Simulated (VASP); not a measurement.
The system is W2Se.

```
CELL_PARAMETERS angstrom
3.89022 0.00000 0.00000
-1.94511 3.36903 0.00000
0.00000 0.00000 4.14604
ATOMIC_POSITIONS crystal
W 0.33333 0.66667 0.50000
W 0.66667 0.33333 0.50000
Se 0.00000 0.00000 0.00000
```

The cell was generated, and may not be a known phase.

| Item | Value |
| --- | --- |
| Program | VASP 6.6.1 |
| Task | relaxation of cell and atoms |
| Functional | PBE |
| Potentials or basis | VASP PAW PBE potentials, release 64 (W_sv, Se) |
| Cutoff | 500 eV |
| k mesh | 6 × 6 × 5 |
| Occupations | gaussian, width 0.2 eV |
| Spin | no spin polarisation |

At the start: pressure 33.5 GPa; volume 18.11 Å³/atom.

Where does the relaxation end?

Over 13 steps the energy falls by 909.4 meV/atom and the volume is 17.54 Å³/atom (-3.2 %); space group P6/mmm (No. 191, to 0.1 Å) before and after.

The path:
```tsv
step	energy change (eV)	largest force (eV/Å)	pressure (GPa)	volume (Å³)
1	0.0000	0.0000	33.51	54.34
2	1.4606	0.0000	-24.32	88.60
3	-1.2536	0.0000	-5.89	66.18
4	-1.2653	0.0000	-3.99	65.24
5	-1.2661	0.0000	-3.38	64.95
6	-1.5641	0.0000	-3.68	62.29
7	-1.9708	0.0000	-3.20	58.80
8	-2.6438	0.0000	7.09	51.05
9	-2.7073	0.0000	-0.77	52.89
10	-2.7268	0.0000	1.21	52.32
11	-2.7268	0.0000	1.05	52.36
12	-2.7278	0.0000	-0.15	52.75
13	-2.7281	0.0000	0.27	52.61
```

Final structure:
```
W Se
1.0
     4.58317    0.00000    0.00000
    -2.29158    3.96914    0.00000
     0.00000    0.00000    2.89210
W Se
2 1
Cartesian
  0.0000 2.6461 1.4461
  2.2916 1.3230 1.4461
  0.0000 0.0000 0.0000
```

Caveat: a cell axis changed by over 15 % at a fixed basis, so the end point is rough.

Time and hardware: the PBE cell relaxation behind this (3 atoms in its input) took 4.5 min on one MPI rank of Intel Xeon 8481C. Command: `mpirun -np 1 vasp_std > vasp.out`. The host was shared, so the time is rough.
